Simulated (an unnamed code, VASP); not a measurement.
## Sc: VASP beside the unnamed code

```
Sc
1.0
     0.00000    2.23644    2.27050
     2.23644    0.00000    2.27050
     2.23644    2.23644    0.00000
Sc
1
Direct
  0.00000 0.00000 0.00000
```

Change from the starting cell: strain -0.015 along x and y, +0.000 along z, atoms carried along.

Alike in both runs: task single point; functional PBEsol; k mesh 18 × 18 × 18; occupations gaussian, width 0.15 eV; no spin polarisation.

```csv
,VASP,unnamed code
version,VASP 6.6.1,unnamed code
potentials or method,"VASP PAW PBE potentials, release 64 (Sc_sv)","scalar-relativistic, plane waves, PAW"
plane-wave cutoff (eV),520,420
valence electrons in the cell,11,11
```

|  | VASP | unnamed code | unnamed code less VASP |
| --- | --- | --- | --- |
| gap on the k mesh at the Fermi level (eV) | none | none | - |
| pressure (GPa) | 2.2 | 2.2 | +0.05 |
| traceless stress, the component that is largest in VASP (GPa) | -0.32 | -0.32 | +0.003 |

VASP's potentials were made for PBE, not for PBEsol. A gap of «none» marks a metal or a gap that the smearing closes.

How long it took:

- unnamed code: 4 s of wall time on 1 thread of an Arm Neoverse V2, started by `dft run input.yaml --threads 1 --pin off --max-ram 2560MiB --backend cpu --events-out ev --progress --plain --runs-dir out`.

Each time is that of a single run on a shared host, so it is rough. A run may also have computed things that aren't shown. The unnamed code was a development build. These times show the scale of the cost.
